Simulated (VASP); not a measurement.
# ZrH (P-6m2) in VASP: notebook

ZrH is run at these levels: PBE; tasks: single point.

Everything below comes from runs of VASP 6.6.1. Logs are shortened: lines on timing, memory, paths and dates and some standing lists are left out, and cuts for length are marked.

**1. The cell of the first run**

Symmetry: P-6m2, No. 187, hexagonal system. Conventional cell: a = 2.866 Å, b = 2.866 Å, c = 2.807 Å, α = 90.00°, β = 90.00°, γ = 120.00°. Within 2.9 Å of Zr (site symmetry -6m2) lie 6 H at 2.17 Å and 8 Zr at 2.81 to 2.87 Å. Within 2.9 Å of H (site symmetry -6m2) lie 6 Zr at 2.17 Å and 8 H at 2.81 to 2.87 Å.

The cell was generated, and may not be a known phase.

**2. Single point, PBE**

INCAR reads:

```
PREC = Accurate
ENCUT = 500
EDIFF = 1E-6
ISMEAR = 0
SIGMA = 0.1
LREAL = F
LASPH = T
NELM = 120
ALGO = Normal
ISIF = 2
LWAVE = F
LCHARG = F
GGA = PE
NBANDS = 14
GGA_COMPAT = F
```

KPOINTS reads:

```
regular mesh
0
Gamma
  6 6 6
```

POSCAR reads:

```
ZrH
1.0
    2.8661720100      0.0000000000      0.0000000000
   -1.4330860100      2.4821777700      0.0000000000
    0.0000000000      0.0000000000      2.8066681200
Zr H
1 1
Direct
    0.0000000000      0.0000000000      0.0000000000
    0.3333333300      0.6666666700      0.5000000000
```

Potentials or basis: VASP PAW PBE potentials, release 64 (Zr_sv, H).

The run is started by

```
$ cat potpaw_PBE.64/Zr_sv/POTCAR potpaw_PBE.64/H/POTCAR > POTCAR
$ mpirun -np 1 vasp_std > vasp.out
```

OUTCAR:

```text
PREC = Accurate
   ENCUT = 500
   EDIFF = 1E-6
   ISMEAR = 0
   LREAL = F
   LASPH = T
   NELM = 120
   ISIF = 2
   GGA = PE

 ion  position               nearest neighbor table
   1  0.000  0.000  0.000-   2 2.17   2 2.17   2 2.17   2 2.17   2 2.17   2 2.17
   2  0.333  0.667  0.500-   1 2.17   1 2.17   1 2.17   1 2.17   1 2.17   1 2.17

  LATTYP: Found a hexagonal cell.
 ALAT       =     2.8661720100
 C/A-ratio  =     0.9792392467

  Lattice vectors:

 A1 = (   2.8661720100,   0.0000000000,   0.0000000000)
 A2 = (  -1.4330860100,   2.4821777700,   0.0000000000)
 A3 = (   0.0000000000,   0.0000000000,   2.8066681200)

Analysis of symmetry for initial positions (statically):
=====================================================================
 Subroutine PRICEL returns:
 Original cell was already a primitive cell.

 Routine SETGRP: Setting up the symmetry group for a
 hexagonal supercell.

 Subroutine GETGRP returns: Found 12 space group operations
 (whereof 12 operations were pure point group operations)
 out of a pool of 24 trial point group operations.

The static configuration has the point symmetry D_3h.

Analysis of symmetry for dynamics (positions and initial velocities):
=====================================================================
 Subroutine PRICEL returns:
 Original cell was already a primitive cell.

 Routine SETGRP: Setting up the symmetry group for a
 hexagonal supercell.

 Subroutine GETGRP returns: Found 12 space group operations
 (whereof 12 operations were pure point group operations)
 out of a pool of 24 trial point group operations.

The dynamic configuration has the point symmetry D_3h.

 Subroutine INISYM returns: Found 12 space group operations
 (whereof 12 operations are pure point group operations),
 and found     1 'primitive' translations

----------------------------------------------------------------------------------------

                                     Primitive cell

  volume of cell :      19.9676

  direct lattice vectors                    reciprocal lattice vectors
     2.866172010  0.000000000  0.000000000     0.348897413  0.201436016  0.000000000
    -1.433086010  2.482177770  0.000000000     0.000000000  0.402872031  0.000000000
     0.000000000  0.000000000  2.806668120     0.000000000  0.000000000  0.356294352

  length of vectors
     2.866172010  2.866172011  2.806668120     0.402872031  0.402872031  0.356294352

  position of ions in fractional coordinates (direct lattice)
     0.000000000  0.000000000  0.000000000
[... 89 lines left out ...]
   NELECT =      13.0000    total number of electrons
   NUPDOWN=      -1.0000    fix difference up-down
   EMIN   =  10.00;   EMAX   =-10.00  energy-range for DOS
   EFERMI =   0.00;   METHOD = LEGACY
   ISMEAR =     0;   SIGMA  =   0.10  broadening in eV -4-tet -1-fermi 0-gaus
   EFERMI_NEDOS =   21; number of points for ismear=-14 and -15
   IALGO  =     38    algorithm
   IMIX   =      4    mixing-type and parameters
     AMIX     =   0.40;   BMIX     =  1.00
     AMIX_MAG =   1.60;   BMIX_MAG =  1.00
  volume/ion in A,a.u.               =       9.98        67.37
  Fermi-wavevector in a.u.,A,eV,Ry     =   1.418885  2.681304 27.391723  2.013235
  Thomas-Fermi vector in A             =   2.539964
   LORBIT       =      0    0 simple, 1 ext, 2 COOP (PROOUT), +10 PAW based schemes
   GGA     = PE    functional components
   LHFCALC =     F    Hartree Fock is set to
   AEXX    =    0.0000 exact exchange contribution
   IVDW    =     0    specifies the selected vdW correction
   LEPSILON=     F    determine dielectric tensor
   LRPA    =     F    only Hartree local field effects (RPA)
 non-spin polarized calculation
 Gauss-broadening in eV      SIGMA  =   0.10
  energy-cutoff  :      500.00
  volume of cell :       19.97
 maximum number of plane-waves:       516
 NGX is ok and might be reduce to    24
   NGX = 11   NGY = 11   NGZ = 11

 number of electron      13.0000001 magnetization

 Free energy of the ion-electron system (eV)
  ---------------------------------------------------
  ext. energy  EPLUGINS =         0.00000000
  ---------------------------------------------------
  free energy    TOTEN  =       -11.59124295 eV

  energy without entropy =      -11.57672908  energy(sigma->0) =      -11.58398602

 E-fermi :  11.6551     XC(G=0): -12.3002

 val. band max:       11.5050716882   @ k =   0.1667   0.1667   0.3333
 cond. band min:      11.6743862776   @ k =   0.3333   0.1667   0.1667
 fundamental gap:      0.1693145894
 Fermi energy:        11.6551323544

 k-point     1 :       0.0000    0.0000    0.0000
  band No.  band energies     occupation
      1     -36.9804      2.00000
      2     -14.2732      2.00000
      3     -13.9776      2.00000
      4     -13.9776      2.00000
      5       2.3480      2.00000
      6       8.9199      2.00000
      7      12.3701      0.00000
      8      12.3701      0.00000
      9      18.0614      0.00000
     10      18.0614      0.00000
     11      18.6992      0.00000
     12      23.3292      0.00000
     13      28.0794      0.00000
     14      29.2256      0.00000
[... 377 lines left out ...]
      1     -36.4968      2.00000
      2     -15.7252      2.00000
      3     -15.2879      2.00000
      4     -14.1526      2.00000
      5       4.5700      2.00000
      6       9.7260      2.00000
      7      13.1692      0.00000
      8      13.9849      0.00000
      9      14.7270      0.00000
     10      17.1207      0.00000
     11      21.5448      0.00000
     12      21.6684      0.00000
     13      28.1450      0.00000
     14      31.4812      0.00000

 [... further k-points ...]

------------------------ aborting loop because EDIFF is reached ----------------------------------------

  FORCE on cell =-STRESS in cart. coord.  units (eV):
  Direction    XX          YY          ZZ          XY          YZ          ZX
  --------------------------------------------------------------------------------------
  -------------------------------------------------------------------------------------
  Total        5.3350919      5.3350919      3.3061224     -0.0000000      0.0000000     -0.0000000
  in kB      428.0813353    428.0813346    265.2792747     -0.0000009      0.0000000     -0.0000000
  external PRESSURE =     373.8139815 kB  Pullay stress =       0.0000000 kB

 VOLUME and BASIS-vectors are now :
 -----------------------------------------------------------------------------
  energy-cutoff  :      500.00
  volume of cell :       19.97
      direct lattice vectors                 reciprocal lattice vectors
     2.866172010  0.000000000  0.000000000     0.348897413  0.201436016  0.000000000
    -1.433086010  2.482177770  0.000000000     0.000000000  0.402872031  0.000000000
     0.000000000  0.000000000  2.806668120     0.000000000  0.000000000  0.356294352

 POSITION                                       TOTAL-FORCE (eV/Angst)
 -----------------------------------------------------------------------------------
      0.00000      0.00000      0.00000         0.000000      0.000000      0.000000
     -0.00000      1.65479      1.40333        -0.000000      0.000000      0.000000
 -----------------------------------------------------------------------------------
    total drift:                                0.000000     -0.000000      0.000000

  FREE ENERGIE OF THE ION-ELECTRON SYSTEM (eV)
  ---------------------------------------------------
  free  energy   TOTEN  =       -11.5912429543 eV

  energy  without entropy=      -11.5767290786  energy(sigma->0) =      -11.58398602
```

It took 7.2 s on 1 thread of Intel Xeon 8481C, shared host; peak memory 0.13 GiB.

What came out:

| Item | Value |
| --- | --- |
| Free energy | -11.5912 eV |
| Pressure | 37.4 GPa |
| Band gap on the k mesh | zero (an odd number of electrons rules out a gap without spin polarisation) |

Levels at points of the mesh, in eV from the Fermi level:
```csv
k point,band 4,band 5,band 6,band 7,band 8,band 9
"(0.00, 0.00, 0.00)",-25.63,-9.31,-2.74,0.71,0.71,6.41
"(0.50, 0.00, 0.00)",-25.66,-6.44,-1.78,-1.43,1.73,5.43
"(0.00, 0.00, 0.50)",-25.48,-5.26,-3.09,1.67,1.67,2.98
"(0.50, 0.00, 0.50)",-25.91,-7.60,-2.45,1.13,1.67,6.81
```

Caveat: the k points lie up to 0.42 Å⁻¹ apart, too coarse for converged energies and pressures of a metal; an odd number of electrons without spin polarisation forces a metal; a magnetic or distorted state may lie lower.

**3. Single point, PBE**

This run uses another cell than the first one, of 12.43 Å³/atom.

INCAR reads:

```
PREC     = Accurate       # precision mode
ENCUT    = 500            # plane-wave cutoff, eV
EDIFF    = 1E-6           # SCF threshold, eV
ISMEAR   = 0              # smearing method
SIGMA    = 0.1            # smearing width, eV
LREAL    = F              # projectors in reciprocal space
LASPH    = T              # aspherical terms in the spheres
NELM     = 120            # most SCF steps
ALGO     = Normal         # electronic algorithm
ISIF     = 2              # what is computed and relaxed
LWAVE    = F              # write WAVECAR
LCHARG   = F              # write CHGCAR
GGA      = PE             # functional
NBANDS   = 14             # bands
GGA_COMPAT= F
```

KPOINTS reads:

```
Automatic mesh
0
Gamma
  24 24 18
```

POSCAR reads:

```
ZrH
1.0
    3.1409922469      0.0000000000      0.0000000000
   -1.5704961235      2.7201790789      0.0000000000
    0.0000000000      0.0000000000      2.9085589938
Zr H
1 1
Direct
    0.0000000000      0.0000000000      0.0000000000
    0.3333333333      0.6666666667      0.5000000000
```

Potentials or basis: VASP PAW PBE potentials, release 64 (Zr_sv, H).

The run is started by

```
$ cat potpaw_PBE.64/Zr_sv/POTCAR potpaw_PBE.64/H/POTCAR > POTCAR
$ mpirun -np 1 vasp_std > vasp.out
```

It took 1.8 min on 1 thread of Intel Xeon 8481C, shared host; peak memory 0.31 GiB.

It converged, with:

- Free energy: -12.1514 eV
- Pressure: 0.0 GPa
- Band gap on the k mesh: zero (an odd number of electrons rules out a gap without spin polarisation)

Levels at points of the mesh, in eV from the Fermi level:
```
           k point  band 3  band 4  band 5  band 6  band 7  band 8  band 9  band 10
(0.00, 0.00, 0.00)  -26.49  -26.35   -8.51   -2.08    0.53    0.53    5.10     5.10
(0.50, 0.00, 0.00)  -26.70  -26.24   -5.90   -1.84   -1.41    2.15    4.50     5.17
(0.00, 0.00, 0.50)  -26.37  -26.37   -4.97   -2.93    1.44    1.44    1.98     1.98
(0.50, 0.00, 0.50)  -27.23  -26.57   -6.27   -1.71    0.70    1.44    4.66     5.54
```

Caveat: an odd number of electrons without spin polarisation forces a metal; a magnetic or distorted state may lie lower.

The gap in the log of VASP goes by the Fermi energy; the results here count the filled bands.